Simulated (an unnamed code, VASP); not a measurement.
# Two plane-wave programs on Rb3YP2

```
CELL_PARAMETERS angstrom
-3.88872 7.67749 3.72848
3.88872 -7.67749 3.72848
3.88872 7.67749 -3.72848
ATOMIC_POSITIONS crystal
Rb 0.75000 0.25000 0.50000
Rb 0.51008 0.25000 0.26008
Rb 0.98992 0.25000 0.73992
Rb 0.25000 0.75000 0.50000
Rb 0.01008 0.75000 0.26008
Rb 0.48992 0.75000 0.73992
Y 0.75000 0.75000 0.00000
Y 0.25000 0.25000 0.00000
P 0.90087 0.81554 0.71641
P 0.59913 0.31554 0.91467
P 0.40087 0.68446 0.08533
P 0.09913 0.18446 0.28359
```

Alike in both runs: task single point; functional PBE; k mesh 4 × 4 × 4; occupations gaussian, width 0.1 eV; no spin polarisation.

|  | VASP | unnamed code |
| --- | --- | --- |
| version | VASP 6.6.1 | unnamed code |
| potentials or method | VASP PAW PBE potentials, release 64 (Rb_sv, Y_sv, P) | scalar-relativistic, plane waves, PAW |
| plane-wave cutoff (eV) | 500 | 420 |
| valence electrons in the cell | 96 | 96 |

|  | VASP | unnamed code | unnamed code less VASP |
| --- | --- | --- | --- |
| gap on the k mesh at the Fermi level (eV) | 0.99 | 1.00 | +0.002 |
| least direct gap on the mesh (eV) | 0.99 | 1.00 | +0.002 |
| pressure (GPa) | 0.1 | 0.1 | -0.01 |
| traceless stress, the component that is largest in VASP (GPa) | 0.06 | 0.06 | 0.000 |
| rms of the force components (eV/Å) | 0.011 | 0.010 | -0.0013 |

Atom by atom the forces differ by 0.001 eV/Å (rms over components).

Time and hardware:

|  | VASP | unnamed code |
| --- | --- | --- |
| wall time | not given | 38 s |
| run on | 1 core | 1 thread |
| processor | Intel Xeon 8259CL | Arm Neoverse V2 |
| launch command | `mpirun -np 1 vasp_std > vasp.out` | `dft run input.yaml --threads 1 --pin off --max-ram 2560MiB --backend cpu --events-out ev --progress --plain --runs-dir out` |

Each run was timed once on a host shared with other jobs, which can slow it. A time includes anything else that the run computed. The unnamed code was a development build.
